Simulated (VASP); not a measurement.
Write the native input for VASP 6.6.1 that does the following.

| Property | Result |
| --- | --- |
| Task | relaxation of cell and atoms |
| Functional | PBE |
| Dispersion | D3(BJ) |
| Potentials or basis | VASP PAW PBE potentials, release 64 (As) |
| Cutoff | 600 eV |
| k mesh | 8 × 8 × 8 |
| Occupations | fermi-dirac, width 0.02 eV |
| Spin | no spin polarisation |
| Dipole correction | no |
| Further INCAR settings | ALGO = Normal; EDIFF = 1e-06; IBRION = 2; EDIFFG = -0.005; NSW = 80; ISIF = 3 |

The structure of As lies in POSCAR:

```
As
1.0
    1.8807968987      1.0858785957      3.5140619945
   -1.8807968987      1.0858785957      3.5140619945
    0.0000000000     -2.1717571915      3.5140619945
As
2
Direct
    0.7740000000      0.7740000000      0.7740000000
    0.2260000000      0.2260000000      0.2260000000
```

These files were run (other wordings do the same):

INCAR

```
PREC = Accurate
ENCUT = 600
EDIFF = 1E-6
ISMEAR = -1
SIGMA = 0.02
LREAL = False
LASPH = True
NELM = 80
ALGO = Normal
ISIF = 3
LWAVE = False
LCHARG = False
GGA = PE
IVDW = 12
IBRION = 2
NSW = 80
EDIFFG = -0.005
```

KPOINTS

```
Automatic mesh
0
Gamma
  8 8 8
```

Potentials or basis: VASP PAW PBE potentials, release 64 (As).

The run is started by

```sh
$ cat potpaw_PBE.64/As/POTCAR > POTCAR
$ mpirun -np 1 vasp_std > vasp.out
```

It gave:

* Relaxed volume: 20.94 Å³/atom
* Relaxed cell: a = 4.011 Å, b = 4.011 Å, c = 4.011 Å, α = 56.46°, β = 56.46°, γ = 56.46°
* Space group after relaxing (to 0.1 Å): R-3m (No. 166)
* Energy gained by relaxing: 11.0 meV/atom
* Ionic steps: 16
* Pressure after relaxing: 0.0 GPa
* Band gap on the k mesh: zero (bands 5 and 6 overlap by 0.42 eV)
* Dispersion energy per atom: -0.432 eV

Run time: 4 min on 1 thread of Intel(R) Xeon(R) Platinum 8488C (Sapphire Rapids), with other jobs on the host, peak memory 0.22 GiB.
